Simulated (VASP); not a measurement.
# RbCl: single point with LDA

RbCl:

```
Rb Cl
1.0
     0.00000    3.25203    3.25203
     3.25203    0.00000    3.25203
     3.25203    3.25203    0.00000
Rb Cl
1 1
Direct
  0.00000 0.00000 0.00000
  0.50000 0.50000 0.50000
```

This cell differs from its parent crystal: volume scaled by 0.98.

```
Program                : VASP 6.6.1
Task                   : single point
Functional             : LDA
Potentials or basis    : VASP PAW LDA potentials, release 64 (Rb_sv, Cl)
Cutoff                 : 500 eV
k mesh                 : 7 × 7 × 7
Occupations            : fermi-dirac, width 0.05 eV
Spin                   : no spin polarisation
Dipole correction      : no
Further INCAR settings : ALGO = Normal; EDIFF = 1e-06; NBANDS = 15
```

```yaml
Pressure: -1.1 GPa
Band_gap_on_the_k_mesh: 4.66 eV, direct
```

Levels at points of the mesh, in eV from the valence-band top:
| k point | band 4 | band 5 | band 6 | band 7 | band 8 | band 9 | band 10 | band 11 | band 12 | band 13 |
| --- | --- | --- | --- | --- | --- | --- | --- | --- | --- | --- |
| (0.00, 0.00, 0.00) | -7.82 | -7.82 | 0.00 | 0.00 | 0.00 | 4.66 | 7.73 | 7.73 | 7.73 | 8.80 |

Run time: 8.8 s on 1 thread of Intel(R) Xeon(R) 6975P-C (Granite Rapids) (shared host), peak memory 0.17 GiB.
